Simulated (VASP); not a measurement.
# Si3C (P4/mmm) in VASP: a series of runs, part 2 of 2

VASP 6.6.1. Earlier steps stand in the parts before.

### Step 4. Relaxation of cell and atoms, PBE

This run uses another cell than the first one, of 12.49 Å³/atom.

INCAR

```
  ALGO = Normal
  EDIFF = 1E-7
  EDIFFG = -0.01
  ENCUT = 600
  GGA = PE
  IBRION = 2
  ISIF = 3
  ISMEAR = 0
  LASPH = True
  LCHARG = False
  LREAL = False
  LWAVE = False
  NELM = 80
  NSW = 100
  PREC = Accurate
  SIGMA = 0.1
```

KPOINTS

```
k-points
0
Gamma
  18 18 8
```

POSCAR

```
Si3C
1.0
    2.6511745145      0.0000000000      0.0000000000
    0.0000000000      2.6511745145      0.0000000000
    0.0000000000      0.0000000000      7.1068134324
Si C
3 1
Direct
    0.0000000000      0.0000000000      0.0000000000
    0.5000000000      0.5000000000      0.3318094056
    0.5000000000      0.5000000000      0.6681905944
    0.0000000000      0.0000000000      0.5000000000
```

Potentials or basis: VASP PAW PBE potentials, release 64 (Si, C).

Run with:

```bash
cat potpaw_PBE.64/Si/POTCAR potpaw_PBE.64/C/POTCAR > POTCAR
mpirun -np 1 vasp_std > vasp.out
```

OUTCAR:

```text
EDIFF = 1E-7
   EDIFFG = -0.01
   ENCUT = 600
   GGA = PE
   IBRION = 2
   ISIF = 3
   ISMEAR = 0
   LASPH = True
   LREAL = False
   NELM = 80
   NSW = 100
   PREC = Accurate

 ion  position               nearest neighbor table
   1  0.000  0.000  0.000-   2 3.01   3 3.01   2 3.01   3 3.01   2 3.01   3 3.01   2 3.01   3 3.01

   2  0.500  0.500  0.332-   4 2.22   4 2.22   4 2.22   4 2.22   3 2.39   1 3.01   1 3.01   1 3.01
                             1 3.01
   3  0.500  0.500  0.668-   4 2.22   4 2.22   4 2.22   4 2.22   2 2.39   1 3.01   1 3.01   1 3.01
                             1 3.01
   4  0.000  0.000  0.500-   2 2.22   3 2.22   2 2.22   3 2.22   2 2.22   3 2.22   2 2.22   3 2.22

  LATTYP: Found a simple tetragonal cell.
 ALAT       =     2.6511745145
 C/A-ratio  =     2.6806283002

  Lattice vectors:

[... 668 lines left out ...]

 number of electron      15.9999999 magnetization

------------------------ aborting loop because EDIFF is reached ----------------------------------------
[... 71 lines left out ...]
--------------------------------------- Ionic step       22  -------------------------------------------

 number of electron      15.9999999 magnetization

 Free energy of the ion-electron system (eV)
  ---------------------------------------------------
  ext. energy  EPLUGINS =         0.00000000
  ---------------------------------------------------
  free energy    TOTEN  =       -21.04235294 eV

  energy without entropy =      -21.03635055  energy(sigma->0) =      -21.03935175

 E-fermi :  10.8245     XC(G=0): -11.7325

 val. band max:       10.8114656665   @ k =   0.2222   0.1667   0.3750
 cond. band min:      10.8421954546   @ k =   0.2778   0.2222   0.0000
 fundamental gap:      0.0307297881
 Fermi energy:        10.8245165003

 k-point     1 :       0.0000    0.0000    0.0000
  band No.  band energies     occupation
      1      -5.7188      2.00000
      2      -1.3750      2.00000
      3      -0.7573      2.00000
      4       8.3803      2.00000
      5       9.4488      2.00000
      6       9.4488      2.00000
      7      10.1801      2.00000
      8      12.4450      0.00000
      9      14.8724      0.00000
     10      15.2037      0.00000
     11      15.2037      0.00000
     12      17.4109      0.00000
[... 376 lines left out ...]
  FREE ENERGIE OF THE ION-ELECTRON SYSTEM (eV)
  ---------------------------------------------------
  free  energy   TOTEN  =       -21.0423529423 eV

  energy  without entropy=      -21.0363505538  energy(sigma->0) =      -21.03935175

 reached required accuracy - stopping structural energy minimisation
```

Wall time 15 min (1 thread of Intel Xeon 6975P-C (Granite Rapids), shared host); peak memory 0.35 GiB.

What came out:

```yaml
Free_energy: -21.0424 eV
Relaxed_volume: 11.63 Å³/atom
Relaxed_cell: a = 2.749 Å, b = 2.749 Å, c = 6.153 Å, α = 90.00°, β = 90.00°, γ = 90.00°
Space_group_after_relaxing_to_0.1_Å: P4/mmm (No. 123)
Energy_gained_by_relaxing: 37.7 meV/atom
Ionic_steps: 22
Pressure_after_relaxing: 0.1 GPa
```

Step by step:
| step | energy change (eV) | largest force (eV/Å) | pressure (GPa) | volume (Å³) |
| --- | --- | --- | --- | --- |
| 1 | 0.0000 | 0.1377 | -0.10 | 49.95 |
| 2 | -0.0137 | 0.1348 | -0.49 | 49.89 |
| 3 | -0.0419 | 0.3275 | -1.17 | 49.73 |
| 4 | -0.0710 | 0.5930 | -2.17 | 49.31 |
| 5 | -0.0155 | 1.4387 | -1.52 | 48.08 |
| 6 | -0.0686 | 0.9651 | -2.10 | 49.00 |
| 7 | -0.0709 | 0.8710 | -2.09 | 49.12 |
| 8 | -0.0737 | 0.8619 | -2.12 | 49.07 |
| 9 | -0.0811 | 0.8350 | -2.19 | 48.92 |
| 10 | -0.0939 | 0.7636 | -2.41 | 48.62 |
| 11 | -0.1123 | 0.5797 | -2.51 | 48.00 |
| 12 | -0.1133 | 0.4910 | -2.41 | 47.79 |
| 13 | -0.1241 | 0.4229 | -2.11 | 47.61 |
| 14 | -0.1473 | 0.1430 | -1.13 | 47.06 |
| 15 | -0.1334 | 0.2498 | 1.49 | 45.95 |
| 16 | -0.1500 | 0.0612 | -0.26 | 46.64 |
| 17 | -0.1505 | 0.0219 | -0.50 | 46.75 |
| 18 | -0.1505 | 0.0133 | -0.54 | 46.77 |
| 19 | -0.1508 | 0.0050 | -0.32 | 46.69 |
| 20 | -0.1509 | 0.0325 | 0.00 | 46.56 |
| 21 | -0.1509 | 0.0241 | 0.01 | 46.55 |
| 22 | -0.1510 | 0.0011 | 0.05 | 46.51 |

Final structure:
```
CELL_PARAMETERS angstrom
2.74948 0.00000 0.00000
0.00000 2.74948 0.00000
0.00000 0.00000 6.15288
ATOMIC_POSITIONS crystal
Si 0.00000 0.00000 0.00000
Si 0.50000 0.50000 0.30884
Si 0.50000 0.50000 0.69116
C 0.00000 0.00000 0.50000
```

Caveat: the highest band is partly filled, so the run has too few bands.

### Step 5. Single point, PBE, collinear spin

This run uses another cell than the first one, of 14.60 Å³/atom.

INCAR

```
SYSTEM = Si3C
PREC     = Accurate       ! precision mode
ENCUT    = 600            ! plane-wave cutoff, eV
EDIFF    = 1E-6           ! SCF threshold, eV
ISMEAR   = 0              ! smearing method
SIGMA    = 0.1            ! smearing width, eV
LREAL    = .FALSE.        ! projectors in reciprocal space
LASPH    = .TRUE.         ! aspherical terms in the spheres
NELM     = 200            ! most SCF steps
ALGO     = Normal         ! electronic algorithm
ISIF     = 2              ! what is computed and relaxed
LWAVE    = .FALSE.        ! write WAVECAR
LCHARG   = .TRUE.         ! write CHGCAR
ISPIN    = 2              ! spin polarisation
MAGMOM   = 0 0 0 1        ! initial moments
LORBIT   = 11             ! projections on sites
GGA      = PE             ! functional
LELF     = .TRUE.         ! ELF
LVHAR    = .TRUE.       
NBANDS   = 20             ! bands
GGA_COMPAT= .FALSE.
```

KPOINTS

```
regular mesh
0
G
  6 6 2
  0 0 0
```

POSCAR

```
Si3C
1.0
    2.7434356100      0.0000000000      0.0000000000
    0.0000000000      2.7434356100      0.0000000000
    0.0000000000      0.0000000000      7.7596076900
Si C
3 1
Direct
    0.0000000000      0.0000000000      0.0000000000
    0.5000000000      0.5000000000      0.2500000000
    0.5000000000      0.5000000000      0.7500000000
    0.0000000000      0.0000000000      0.5000000000
```

Run with:

```bash
cat potpaw_PBE.64/Si/POTCAR potpaw_PBE.64/C/POTCAR > POTCAR
mpirun -np 1 vasp_std > vasp.out
```

Wall time 50 s (1 thread of Intel Xeon (Emerald Rapids), shared host); peak memory 0.22 GiB.

Results (log left out):

```
Free energy                                           : -18.9629 eV
Pressure                                              : -10.6 GPa
Largest force                                         : 1.034 eV/Å
Band gap on the k mesh                                : zero (filled and empty bands overlap)
Net moment                                            : 0.00 μB per cell
Valence electrons inside the program's atomic spheres : Si 1.55, 1.48 (each value once); C 2.02
```

Forces on the atoms (eV/Å):
```
Si   0.000  0.000  0.000
Si   0.000  0.000  1.034
Si   0.000  0.000 -1.034
C    0.000  0.000  0.000
```

Stress tensor (GPa, compression positive):
```
 -7.00   0.00   0.00
  0.00  -7.00   0.00
  0.00   0.00 -17.93
```

Levels at points of the mesh, in eV from the Fermi level:
Spin up:
| k point | band 6 | band 7 | band 8 | band 9 | band 10 | band 11 |
| --- | --- | --- | --- | --- | --- | --- |
| (0.00, 0.00, 0.00) | 1.66 | 1.66 | 3.38 | 4.16 | 4.16 | 4.22 |
| (0.50, 0.00, 0.00) | -5.66 | -0.98 | -0.58 | 0.05 | 0.50 | 2.66 |
| (0.50, 0.50, 0.00) | -2.53 | -2.53 | -2.36 | -2.35 | -2.35 | -1.42 |
| (0.00, 0.00, 0.50) | -0.13 | 1.68 | 1.68 | 3.93 | 3.93 | 5.24 |
| (0.50, 0.00, 0.50) | -3.64 | -3.60 | -3.28 | 2.59 | 2.66 | 3.74 |
| (0.50, 0.50, 0.50) | -3.75 | -3.75 | -2.78 | -0.42 | -0.42 | -0.26 |
Spin down:
| k point | band 5 | band 6 | band 7 | band 8 | band 9 | band 10 | band 11 | band 12 |
| --- | --- | --- | --- | --- | --- | --- | --- | --- |
| (0.00, 0.00, 0.00) | -4.56 | 1.66 | 1.66 | 3.39 | 4.16 | 4.16 | 4.23 | 5.18 |
| (0.50, 0.00, 0.00) | -6.27 | -5.66 | -0.98 | -0.58 | 0.05 | 0.50 | 2.66 | 5.95 |
| (0.50, 0.50, 0.00) | -3.56 | -2.53 | -2.53 | -2.36 | -2.35 | -2.35 | -1.42 | 0.23 |
| (0.00, 0.00, 0.50) | -0.62 | -0.13 | 1.68 | 1.68 | 3.93 | 3.93 | 5.24 | 6.25 |
| (0.50, 0.00, 0.50) | -4.97 | -3.64 | -3.60 | -3.28 | 2.59 | 2.66 | 3.74 | 3.99 |
| (0.50, 0.50, 0.50) | -3.76 | -3.75 | -3.75 | -2.78 | -0.42 | -0.42 | -0.25 | 0.21 |

Caveat: the k points lie up to 0.40 Å⁻¹ apart, too coarse for converged energies and pressures of a metal; forces of over 1 eV/Å act on the atoms, so gaps and moduli don't describe the material at rest.

### Step 6. Single point, PBE, collinear spin

This run uses another cell than the first one, of 12.49 Å³/atom.

INCAR

```
PREC = Accurate
ENCUT = 600
EDIFF = 1E-6
ISMEAR = 0
SIGMA = 0.1
LREAL = False
LASPH = True
NELM = 200
ALGO = Normal
ISIF = 2
LWAVE = False
LCHARG = False
ISPIN = 2
MAGMOM = 0 0 0 1
LORBIT = 11
GGA = PE
NBANDS = 20
GGA_COMPAT = False
```

KPOINTS

```
regular mesh
0
Gamma
  6 6 4
```

POSCAR

```
Si3C
1.0
    2.6511745145      0.0000000000      0.0000000000
    0.0000000000      2.6511745145      0.0000000000
    0.0000000000      0.0000000000      7.1068134324
Si C
3 1
Direct
    0.0000000000      0.0000000000      0.0000000000
    0.5000000000      0.5000000000      0.3318094056
    0.5000000000      0.5000000000      0.6681905944
    0.0000000000      0.0000000000      0.5000000000
```

Potentials or basis: VASP PAW PBE potentials, release 64 (Si, C).

Run with:

```bash
cat potpaw_PBE.64/Si/POTCAR potpaw_PBE.64/C/POTCAR > POTCAR
mpirun -np 1 vasp_std > vasp.out
```

Wall time 53 s (1 thread of Intel Xeon (Emerald Rapids), shared host); peak memory 0.22 GiB.

Results (log left out):

* Free energy: -21.0718 eV
* Pressure: 0.0 GPa
* Largest force: 0.017 eV/Å
* Band gap on the k mesh: zero (filled and empty bands overlap)
* Net moment: 0.00 μB per cell
* Valence electrons inside the program's atomic spheres: Si 1.52, 1.54 (each value once); C 2.29

Forces in eV/Å, atoms in the order of the input:
```
Si   0.000  0.000  0.000
Si   0.000  0.000  0.017
Si   0.000  0.000 -0.017
C    0.000  0.000  0.000
```

Stress tensor (GPa, compression positive):
```
 0.07  0.00  0.00
 0.00  0.07  0.00
 0.00  0.00 -0.11
```

Levels at points of the mesh, in eV from the Fermi level:
Spin up:
| k point | band 6 | band 7 | band 8 | band 9 | band 10 | band 11 |
| --- | --- | --- | --- | --- | --- | --- |
| (0.00, 0.00, 0.00) | -1.07 | -1.07 | 2.83 | 5.07 | 5.18 | 6.61 |
| (0.50, 0.00, 0.00) | -6.31 | -0.35 | 0.40 | 0.93 | 1.08 | 2.46 |
| (0.50, 0.50, 0.00) | -2.43 | -2.43 | -2.18 | -1.86 | -1.86 | -0.90 |
| (0.00, 0.00, 0.50) | -1.06 | 0.52 | 2.05 | 3.17 | 5.41 | 6.01 |
| (0.50, 0.00, 0.50) | -3.27 | -3.18 | -2.90 | 0.93 | 4.65 | 5.35 |
| (0.50, 0.50, 0.50) | -3.27 | -3.27 | -1.81 | -1.18 | 0.16 | 0.16 |
Spin down:
```tsv
k point	band 4	band 5	band 6	band 7	band 8	band 9	band 10	band 11	band 12	band 13
(0.00, 0.00, 0.00)	-4.15	-3.91	-1.06	-1.06	2.83	5.07	5.18	6.61	6.61	7.27
(0.50, 0.00, 0.00)	-7.09	-6.32	-6.31	-0.35	0.40	0.93	1.08	2.46	6.97	7.58
(0.50, 0.50, 0.00)	-5.49	-2.95	-2.43	-2.43	-2.18	-1.86	-1.86	-0.90	-0.36	3.16
(0.00, 0.00, 0.50)	-7.92	-1.06	-1.06	0.53	2.05	3.17	5.41	6.01	6.01	6.70
(0.50, 0.00, 0.50)	-7.51	-5.27	-3.27	-3.18	-2.90	0.93	4.65	5.35	6.45	6.97
(0.50, 0.50, 0.50)	-5.44	-3.47	-3.27	-3.27	-1.81	-1.18	0.16	0.16	1.44	1.66
```

Caveat: the k points lie up to 0.39 Å⁻¹ apart, too coarse for converged energies and pressures of a metal.

### Step 7. Overview

```csv
task,spin,cell,k mesh,cutoff (eV),gap on the mesh (eV),pressure (GPa),moment (μB),relaxed volume (Å³/atom),largest force (eV/Å)
single point,off,"a = 2.751, b = 2.751, c = 6.151 Å, 4 atoms, atomic positions A",18 × 18 × 8,520,none,0.0,-,-,-
relaxation of cell and atoms,off,"relaxed from a = 2.751, b = 2.751, c = 6.151 Å, 4 atoms, atomic positions A",16 × 16 × 8,600,-,0.0,-,11.62,-
relaxation of cell and atoms,off,"relaxed from a = 2.651, b = 2.651, c = 7.107 Å, 4 atoms, atomic positions B",18 × 18 × 8,600,-,0.1,-,11.63,-
single point,collinear,"a = 2.743, b = 2.743, c = 7.760 Å, 4 atoms, atomic positions C",6 × 6 × 2,600,none,-10.6,0.00,-,1.03
single point,collinear,"a = 2.651, b = 2.651, c = 7.107 Å, 4 atoms, atomic positions B",6 × 6 × 4,600,none,0.0,0.00,-,0.02
```

Alike in all rows: level PBE; potentials or basis VASP PAW PBE potentials, release 64 (Si, C); smearing gaussian 0.1 eV.

Caveats: some runs use coarse meshes; the highest band is partly filled, so the run has too few bands (at least some runs); forces of over 1 eV/Å act on the atoms, so gaps and moduli don't describe the material at rest (at least some runs).

Absolute energies hang on the potentials; compare differences alone.

The gap in the log of VASP goes by the Fermi energy; the results here count the filled bands.